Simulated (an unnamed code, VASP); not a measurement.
# TiSe in VASP and in the unnamed code

```
CELL_PARAMETERS angstrom
3.41353 0.00000 0.00000
-1.70677 2.95620 0.00000
0.00000 0.00000 6.67827
ATOMIC_POSITIONS crystal
Ti 0.00000 0.00000 0.00000
Ti 0.00000 0.00000 0.50000
Se 0.33333 0.66667 0.25000
Se 0.66667 0.33333 0.75000
```

Alike in both runs: functional r2SCAN; k mesh 11 × 11 × 5; occupations fermi-dirac, width 0.1 eV; no spin polarisation.

The unnamed code relaxed the structure, and its values are those at the end. VASP's run is a single point on that final structure, the one shown.

|  | VASP | unnamed code |
| --- | --- | --- |
| version | VASP 6.6.1 | unnamed code |
| potentials or method | VASP PAW PBE potentials, release 64 (Ti_sv, Se) | PAW plane waves |
| plane-wave cutoff (eV) | 520 | 500 |
| valence electrons in the cell | 36 | 56 |

```tsv
	VASP	unnamed code	unnamed code less VASP
pressure (GPa)	3.0	2.5	-0.42
```

VASP's potentials were made for PBE, not for r2SCAN. VASP's potentials hold 36 valence electrons a cell and the unnamed code's 56, so a difference there can come from the potentials and not from the codes. The unnamed code's warnings: stress scf threshold loose.

Time and hardware:

- unnamed code: 18 s of wall time on 2 threads of an Arm Neoverse V1, started by `dft run input.yaml --threads 2 --pin off --max-ram 5632MiB --backend cpu --events-out ev --progress --plain --runs-dir out`.

Each run was timed once on a host shared with other jobs, which can slow it. The unnamed code's time covers its whole relaxation. The unnamed code was a development build.
